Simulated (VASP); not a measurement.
# Cu (I4/mmm) in VASP: single point with PBEsol+D3(BJ)

Aim: the single point of Cu with PBEsol+D3(BJ).

All numbers are computed with VASP 6.6.1; they aren't measurements. Logs are shortened: lines on timing, memory, paths and dates and some standing lists are left out, and cuts for length are marked.

### 1 The cell of the first run

The structure is tetragonal, space group I4/mmm (No. 139). Conventional cell: a = 3.597 Å, b = 3.597 Å, c = 7.161 Å, α = 90.00°, β = 90.00°, γ = 90.00°. Within 3.3 Å of Cu (site symmetry -4m2) lie 8 Cu at 2.54 Å. Within 3.3 Å of Cu (site symmetry 4/mmm) lie 8 Cu at 2.54 Å.

### 2 Single point, PBEsol+D3(BJ)

File INCAR:

```
ALGO = Normal
EDIFF = 1E-6
ENCUT = 600
GGA = PS
GGA_COMPAT = F
ISIF = 2
ISMEAR = -1
IVDW = 12
LASPH = T
LCHARG = T
LELF = T
LREAL = F
LVHAR = T
LWAVE = F
NBANDS = 24
NELM = 120
PREC = Accurate
SIGMA = 0.15
```

File KPOINTS:

```
k-points
0
Gamma
  9 9 9
```

File POSCAR:

```
Cu
1.0
   -1.7983630000      1.7983630000      3.5806380000
    1.7983630000     -1.7983630000      3.5806380000
    1.7983630000      1.7983630000     -3.5806380000
Cu
3
Direct
    0.7500000000      0.2500000000      0.5000000000
    0.2500000000      0.7500000000      0.5000000000
    0.5000000000      0.5000000000      0.0000000000
```

Potentials or basis: VASP PAW PBE potentials, release 64 (Cu).

Command:

```console
$ cat potpaw_PBE.64/Cu/POTCAR > POTCAR
$ mpirun -np 1 vasp_std > vasp.out
```

OUTCAR:

```text
EDIFF = 1E-6
   ENCUT = 600
   GGA = PS
   ISIF = 2
   ISMEAR = -1
   IVDW = 12
   LASPH = T
   LREAL = F
   NELM = 120
   PREC = Accurate
 IVDW          = 12

 ion  position               nearest neighbor table
   1  0.750  0.250  0.500-   3 2.54   3 2.54   3 2.54   3 2.54   2 2.54   2 2.54   2 2.54   2 2.54

   2  0.250  0.750  0.500-   3 2.54   3 2.54   3 2.54   3 2.54   1 2.54   1 2.54   1 2.54   1 2.54

   3  0.500  0.500  0.000-   2 2.54   1 2.54   1 2.54   2 2.54   1 2.54   2 2.54   2 2.54   1 2.54

  LATTYP: Found a body centered tetragonal cell.
 ALAT       =     3.5967260000
 C/A-ratio  =     1.9910540864

  Lattice vectors:

 A1 = (  -1.7983630000,   1.7983630000,   3.5806380000)
 A2 = (   1.7983630000,  -1.7983630000,   3.5806380000)
 A3 = (   1.7983630000,   1.7983630000,  -3.5806380000)

Analysis of symmetry for initial positions (statically):
=====================================================================
 Subroutine PRICEL returns:
 Original cell was already a primitive cell.

 Routine SETGRP: Setting up the symmetry group for a
 body centered tetragonal supercell.

 Subroutine GETGRP returns: Found 16 space group operations
 (whereof 16 operations were pure point group operations)
 out of a pool of 16 trial point group operations.

The static configuration has the point symmetry D_4h.

Analysis of symmetry for dynamics (positions and initial velocities):
=====================================================================
 Subroutine PRICEL returns:
 Original cell was already a primitive cell.

 Routine SETGRP: Setting up the symmetry group for a
 body centered tetragonal supercell.

 Subroutine GETGRP returns: Found 16 space group operations
 (whereof 16 operations were pure point group operations)
 out of a pool of 16 trial point group operations.

The dynamic configuration has the point symmetry D_4h.

 Subroutine INISYM returns: Found 16 space group operations
 (whereof 16 operations are pure point group operations),
 and found     1 'primitive' translations

----------------------------------------------------------------------------------------

                                     Primitive cell

  volume of cell :      46.3207

  direct lattice vectors                    reciprocal lattice vectors
    -1.798363000  1.798363000  3.580638000     0.000000000  0.278030631  0.139639919
     1.798363000 -1.798363000  3.580638000     0.278030631  0.000000000  0.139639919
     1.798363000  1.798363000 -3.580638000     0.278030631  0.278030631  0.000000000

  length of vectors
     4.391945747  4.391945747  4.391945747     0.311127528  0.311127528  0.393194689

  position of ions in fractional coordinates (direct lattice)
     0.750000000  0.250000000  0.500000000
     0.250000000  0.750000000  0.500000000
     0.500000000  0.500000000  0.000000000

  ion indices of the primitive-cell ions
   primitive index   ion index
                 1           1
                 2           2
                 3           3

----------------------------------------------------------------------------------------

 KPOINTS: k-points

Automatic generation of k-mesh.
 Grid dimensions read from file:
 generate k-points for:    9    9    9

 Generating k-lattice:

  Cartesian coordinates                     Fractional coordinates (reciprocal lattice)
     0.000000000  0.030892292  0.015515547     0.111111111  0.000000000  0.000000000
     0.030892292  0.000000000  0.015515547     0.000000000  0.111111111  0.000000000
     0.030892292  0.030892292  0.000000000     0.000000000  0.000000000  0.111111111

  Length of vectors
     0.034569725  0.034569725  0.043688299

  Shift w.r.t. Gamma in fractional coordinates (k-lattice)
     0.000000000  0.000000000  0.000000000

 Subroutine IBZKPT returns following result:
 ===========================================

 Found     75 irreducible k-points:

 Following reciprocal coordinates:
            Coordinates               Weight
  0.000000  0.000000  0.000000      1.000000
  0.111111 -0.000000  0.000000      8.000000
  0.222222 -0.000000  0.000000      8.000000
  0.333333 -0.000000  0.000000      8.000000
  0.444444 -0.000000  0.000000      8.000000
  0.111111  0.111111  0.000000      8.000000
[... 16 lines left out ...]
 -0.333333  0.333333  0.000000      4.000000
  0.444444  0.444444  0.000000      8.000000
 [... further k-points ...]
   k-points           NKPTS =     75   k-points in BZ     NKDIM =     75   number of bands    NBANDS=     24
   number of dos      NEDOS =    301   number of ions     NIONS =      3
   total plane-waves  NPLWV =  46656
   dimension x,y,z NGX =    36 NGY =   36 NGZ =   36
   dimension x,y,z NGXF=    72 NGYF=   72 NGZF=   72
   ions per type =               3
   NGX,Y,Z   is equivalent  to a cutoff of  13.63, 13.63, 13.63 a.u.
   NGXF,Y,Z  is equivalent  to a cutoff of  27.25, 27.25, 27.25 a.u.
 SYSTEM =  unknown system
   PREC   = accura    normal or accurate (medium, high low for compatibility)
   ISTART =      0    job   : 0-new  1-cont  2-samecut
   ICHARG =      2    charge: 1-file 2-atom 10-const
   ISPIN  =      1    spin polarized calculation?
   LNONCOLLINEAR =      F non collinear calculations
   LSORBIT =      F    spin-orbit coupling
   LASPH  =      T    aspherical Exc in radial PAW
   ENCUT  =  600.0 eV  44.10 Ry    6.64 a.u.   8.77  8.77  8.77*2*pi/ulx,y,z
   NELM   =    120;   NELMIN=  2; NELMDL= -5     # of ELM steps
   EDIFF  = 0.1E-05   stopping-criterion for ELM
   LREAL  =      F    real-space projection
   EDIFFG = 0.1E-04   stopping-criterion for IOM
   NSW    =      0    number of steps for IOM
   IBRION =     -1    ionic relax: 0-MD 1-quasi-New 2-CG
   NFREE  =      0    steps in history (QN), initial steepest desc. (CG)
   ISIF   =      2    stress and relaxation
   ISYM   =      2    0-nonsym 1-usesym 2-fastsym
   POTIM  = 0.5000    time-step for ionic-motion
   TEBEG  =    0.0;   TEEND  =   0.0 temperature during run
   PSTRESS=    0.0 pullay stress
   NELECT =      33.0000    total number of electrons
   NUPDOWN=      -1.0000    fix difference up-down
   EMIN   =  10.00;   EMAX   =-10.00  energy-range for DOS
   EFERMI =   0.00;   METHOD = LEGACY
   ISMEAR =    -1;   SIGMA  =   0.15  broadening in eV -4-tet -1-fermi 0-gaus
   EFERMI_NEDOS =   21; number of points for ismear=-14 and -15
   IALGO  =     38    algorithm
   IMIX   =      4    mixing-type and parameters
     AMIX     =   0.40;   BMIX     =  1.00
     AMIX_MAG =   1.60;   BMIX_MAG =  1.00
  volume/ion in A,a.u.               =      15.44       104.20
  Fermi-wavevector in a.u.,A,eV,Ry     =   1.462136  2.763036 29.087102  2.137842
  Thomas-Fermi vector in A             =   2.578385
   LORBIT       =      0    0 simple, 1 ext, 2 COOP (PROOUT), +10 PAW based schemes
   GGA     = PS    functional components
   LHFCALC =     F    Hartree Fock is set to
   AEXX    =    0.0000 exact exchange contribution
   IVDW    =    12    specifies the selected vdW correction
   LEPSILON=     F    determine dielectric tensor
   LRPA    =     F    only Hartree local field effects (RPA)
 non-spin polarized calculation
  energy-cutoff  :      600.00
  volume of cell :       46.32
 maximum number of plane-waves:      1559
   NGX = 17   NGY = 17   NGZ = 17

 number of electron      33.0000008 magnetization

 Free energy of the ion-electron system (eV)
  ---------------------------------------------------
  ext. energy  EPLUGINS =         0.00000000
  ---------------------------------------------------
  free energy    TOTEN  =       -11.52636861 eV

  energy without entropy =      -11.45274616  energy(sigma->0) =      -11.48955739

 E-fermi :   4.3674     XC(G=0): -11.2609

 val. band max:        4.3660171045   @ k =   0.3333   0.3333   0.1111
 cond. band min:       4.3779524335   @ k =   0.4444   0.2222   0.1111
 fundamental gap:      0.0119353290
 Fermi energy:         4.3674453306

 k-point     1 :       0.0000    0.0000    0.0000
  band No.  band energies     occupation
      1      -3.1706      2.00000
      2       0.7475      2.00000
      3       0.8055      2.00000
      4       0.8859      2.00000
      5       1.5570      2.00000
      6       1.5570      2.00000
[... 16 lines left out ...]
     23      13.3598      0.00000
     24      14.4469      0.00000

 k-point     2 :       0.1111   -0.0000    0.0000
  band No.  band energies     occupation
      1      -2.9878      2.00000
      2       0.7770      2.00000
      3       0.8710      2.00000
      4       0.9289      2.00000
      5       1.4533      2.00000
      6       1.4654      2.00000
[... 16 lines left out ...]
     23      14.1680      0.00000
     24      15.0815      0.00000

 k-point     3 :       0.2222   -0.0000    0.0000
  band No.  band energies     occupation
      1      -2.4516      2.00000
      2       0.8676      2.00000
      3       1.0253      2.00000
      4       1.0540      2.00000
      5       1.3570      2.00000
      6       1.3650      2.00000
[... 16 lines left out ...]
     23      14.5214      0.00000
     24      16.1128      0.00000

 k-point     4 :       0.3333   -0.0000    0.0000
  band No.  band energies     occupation
      1      -1.6129      2.00000
      2       0.9547      2.00000
      3       1.1759      2.00000
      4       1.2071      2.00000
      5       1.3391      2.00000
      6       1.3443      2.00000
[... 16 lines left out ...]
     23      15.9325      0.00000
     24      16.5291      0.00000

 k-point     5 :       0.4444   -0.0000    0.0000
  band No.  band energies     occupation
      1      -0.6718      2.00000
      2       0.8015      2.00000
      3       1.1918      2.00000
      4       1.2131      2.00000
      5       1.3763      2.00000
      6       1.5533      2.00000
[... 16 lines left out ...]
     23      15.4427      0.00000
     24      18.3033      0.00000

 k-point     6 :       0.1111    0.1111    0.0000
  band No.  band energies     occupation
      1      -2.7370      2.00000
      2       0.7835      2.00000
      3       0.9290      2.00000
      4       0.9892      2.00000
      5       1.3142      2.00000
      6       1.3871      2.00000
[... 16 lines left out ...]
     23      15.2277      0.00000
     24      15.5618      0.00000
[... 379 lines left out ...]
 k-point    21 :       0.4444    0.3333    0.0000
  band No.  band energies     occupation
      1       0.2964      2.00000
      2       0.5764      2.00000
      3       0.9040      2.00000
      4       1.1967      2.00000
      5       1.5856      2.00000
      6       1.6104      2.00000
[... 16 lines left out ...]
     23      15.5747      0.00000
     24      18.2627      0.00000

 k-point    22 :      -0.4444    0.3333    0.0000
  band No.  band energies     occupation
      1      -0.0799      2.00000
      2       0.6768      2.00000
      3       0.8370      2.00000
      4       1.3338      2.00000
      5       1.5508      2.00000
      6       1.5648      2.00000
[... 16 lines left out ...]
     23      15.7520      0.00000
     24      18.0696      0.00000

 k-point    23 :      -0.3333    0.3333    0.0000
  band No.  band energies     occupation
      1      -0.7767      2.00000
      2       0.8993      2.00000
      3       0.9042      2.00000
      4       1.2945      2.00000
      5       1.4868      2.00000
      6       1.5249      2.00000
[... 16 lines left out ...]
     23      14.4350      0.00000
     24      20.2888      0.00000

 k-point    24 :       0.4444    0.4444    0.0000
  band No.  band energies     occupation
      1       0.4683      2.00000
      2       0.5483      2.00000
      3       0.8165      2.00000
      4       1.2593      2.00000
      5       1.5692      2.00000
      6       1.6319      2.00000
[... 16 lines left out ...]
     23      15.5780      0.00000
     24      17.9317      0.00000

 [... further k-points ...]

------------------------ aborting loop because EDIFF is reached ----------------------------------------

 Edisp (eV)   -1.19983

 E8    (eV) :    -0.7830

  FORCE on cell =-STRESS in cart. coord.  units (eV):
  Direction    XX          YY          ZZ          XY          YZ          ZX
  --------------------------------------------------------------------------------------
  -------------------------------------------------------------------------------------
  Total      -4.46889    -4.46889    -4.37336     0.00000     0.00000     0.00000
  in kB    -154.57350  -154.57350  -151.26916     0.00000     0.00000     0.00000
  external pressure =     -153.47 kB  Pullay stress =        0.00 kB

 VOLUME and BASIS-vectors are now :
 -----------------------------------------------------------------------------
  energy-cutoff  :      600.00
  volume of cell :       46.32
      direct lattice vectors                 reciprocal lattice vectors
    -1.798363000  1.798363000  3.580638000     0.000000000  0.278030631  0.139639919
     1.798363000 -1.798363000  3.580638000     0.278030631  0.000000000  0.139639919
     1.798363000  1.798363000 -3.580638000     0.278030631  0.278030631  0.000000000

 POSITION                                       TOTAL-FORCE (eV/Angst)
 -----------------------------------------------------------------------------------
      0.00000      1.79836      1.79032        -0.000000     -0.000000     -0.000000
      1.79836      0.00000      1.79032         0.000000      0.000000      0.000000
      0.00000      0.00000      3.58064        -0.000000     -0.000000      0.000000
 -----------------------------------------------------------------------------------
    total drift:                               -0.000000      0.000000     -0.000000

  FREE ENERGIE OF THE ION-ELECTRON SYSTEM (eV)
  ---------------------------------------------------
  free  energy   TOTEN  =       -12.7262033442 eV

  energy  without entropy=      -12.6525808964  energy(sigma->0) =      -12.68939212
```

Wall time 87 s (1 thread of Intel Xeon Platinum 8375C at 2.90GHz (Ice Lake), shared host); peak memory 0.24 GiB.

Results:

| Quantity | Value |
| --- | --- |
| Free energy | -12.7262 eV |
| Pressure | -15.3 GPa |
| Dispersion energy per atom | -0.400 eV |

Levels at points of the mesh, in eV from the Fermi level:
```tsv
k point	band 14	band 15	band 16	band 17	band 18	band 19
(0.00, 0.00, 0.00)	-1.43	-1.42	-1.04	3.56	6.62	6.62
```

Caveat: three body term missing; the PAW data sets were made with another functional, which shifts forces and pressure a little; pairwise dispersion overbinds metals, which lowers pressure and volume.
